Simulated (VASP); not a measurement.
Here is a VASP 6.6.1 calculation.

INCAR

```
PREC = Accurate ; ENCUT = 520
EDIFF = 1E-6 ; ISMEAR = 0
SIGMA = 0.1 ; LREAL = F
LASPH = T ; NELM = 100
ALGO = Normal ; ISIF = 2
LWAVE = F ; LCHARG = F
GGA = PE ; NBANDS = 31
```

Contents of KPOINTS:

```
Automatic mesh
0
Gamma
  10 8 4
```

Contents of POSCAR:

```
Si5PdW
1.0
    3.4020779490      0.0000000000      0.0000000000
    0.0000000000      4.2933859668      0.0000000000
    0.0000000000      0.0000000000      7.3255104592
Si Pd W
5 1 1
Direct
    0.0000000000      0.5000000000      0.2451361414
    0.0000000000      0.5000000000      0.7548638586
    0.5000000000      0.0000000000      0.2847077510
    0.5000000000      0.0000000000      0.7152922490
    0.5000000000      0.5000000000      0.0000000000
    0.5000000000      0.5000000000      0.5000000000
    0.0000000000      0.0000000000      0.0000000000
```

Potentials or basis: VASP PAW PBE potentials, release 64 (Si, Pd, W_sv).

Command:

```sh
$ cat potpaw_PBE.64/Si/POTCAR potpaw_PBE.64/Pd/POTCAR potpaw_PBE.64/W_sv/POTCAR > POTCAR
$ mpirun -np 1 vasp_std > vasp.out
```

(1) Predict the band gap on the k mesh.

(2) What does it give for the largest force?

(3) What does it give for the pressure?

Answers

(1) zero (bands 22 and 23 overlap by 2.30 eV).

(2) 0.005 eV/Å.

(3) -4.0 GPa.

Caveat: the cell stands under tension; spin-orbit coupling is left out, which moves the levels of the heavy elements.

Time and hardware: the PBE single point behind this (7 atoms in its input) took 1.9 min of wall time on one MPI rank of Intel Xeon 6975P-C (Granite Rapids). The host was shared with other jobs.
